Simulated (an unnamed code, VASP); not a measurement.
## Zr2Pb3C3 in VASP and in the unnamed code

```
CELL_PARAMETERS angstrom
-2.63848 2.63848 6.22843
2.63848 -2.63848 6.22843
2.63848 2.63848 -6.22843
ATOMIC_POSITIONS crystal
Zr 0.50000 0.00000 0.50000
Zr 0.00000 0.50000 0.50000
Pb 0.75000 0.25000 0.50000
Pb 0.25000 0.75000 0.50000
Pb 0.50000 0.50000 0.00000
C 0.69088 0.69088 0.00000
C 0.30912 0.30912 0.00000
C 0.00000 0.00000 0.00000
```

Alike in both runs: functional PBE; k mesh 4 × 4 × 4; occupations gaussian, width 0.2 eV; no spin polarisation.

The unnamed code relaxed the structure, and its values are those at the end. VASP's run is a single point on that final structure, the one shown.

|  | VASP | unnamed code |
| --- | --- | --- |
| version | VASP 6.6.1 | unnamed code |
| potentials or method | VASP PAW PBE potentials, release 64 (Zr_sv, Pb_d, C) | scalar-relativistic, plane waves, PAW |
| plane-wave cutoff (eV) | 600 | 420 |
| valence electrons in the cell | 78 | 78 |

```tsv
	VASP	unnamed code	unnamed code less VASP
gap on the k mesh at the Fermi level (eV)	none	none	-
pressure (GPa)	-0.2	-0.2	-0.03
rms of the force components (eV/Å)	0.009	0.010	+0.0015
```

A gap of «none» marks a metal or a gap that the smearing closes.

The k mesh is coarse, so the values compare programs but aren't converged. Spin-orbit coupling is off throughout.

Cost of the runs:

|  | VASP | unnamed code |
| --- | --- | --- |
| wall time | not given | 77 s |
| run on | 1 core | 1 thread |
| processor | Intel Xeon 8259CL | Intel Xeon Platinum 8488C (Sapphire Rapids) |
| launch command | `mpirun -np 1 vasp_std > vasp.out` | `dft run input.yaml --threads 1 --pin off --max-ram 2560MiB --backend cpu --events-out ev --progress --plain --runs-dir out` |

Each run was timed once on a host shared with other jobs, which can slow it. The unnamed code's time covers its whole relaxation, of 10 steps. The unnamed code was a development build. These times show the scale of the cost.
